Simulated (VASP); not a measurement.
Runs of VASP 6.6.1 on BN. The structure is that of space group P6_3/mmc (No. 194), or close to it. The cells are those of the table. 

```csv
task,cell,gap on the mesh (eV),pressure (GPa)
relaxation of shape and atoms at fixed volume,"relaxed from a = 2.532, b = 2.532, c = 6.679 Å, angles 90.0, 90.0, 120.0°, 4 atoms",4.30,-1.0
relaxation of shape and atoms at fixed volume,"relaxed from a = 2.479, b = 2.479, c = 6.361 Å, angles 90.0, 90.0, 120.0°, 4 atoms",(b),2.1
single point,"a = 2.498, b = 2.498, c = 6.062 Å, angles 90.0, 90.0, 120.0°, 4 atoms",4.11,3.9
single point,"a = 2.509, b = 2.509, c = 6.802 Å, angles 90.0, 90.0, 120.0°, 4 atoms",4.30,-0.9
single point,"a = 2.511, b = 2.511, c = 7.185 Å, angles 90.0, 90.0, 120.0°, 4 atoms",4.38,(a)
```

Alike in all rows: level PBE+D3(BJ); potentials or basis VASP PAW PBE potentials, release 64 (B, N); no spin polarisation; k mesh 12 × 12 × 4; cutoff (eV) 600; smearing gaussian 0.02 eV.

Estimate the missing entries.

(a) -1.7; (b) 4.14.

Caveats: the cell stands under pressure (at least some runs).

A k mesh can miss the band edges.

Wall-clock times with 4 atoms in the input: PBE+D3(BJ) single point (3 runs), 26 to 40 s each; PBE+D3(BJ) cell relaxation (2 runs), 57 to 61 s each. They ran on one MPI rank of Intel Xeon (Emerald Rapids) or Intel Xeon 8481C. This isn't a like-for-like benchmark. The hosts were shared with other jobs, which can slow a run.
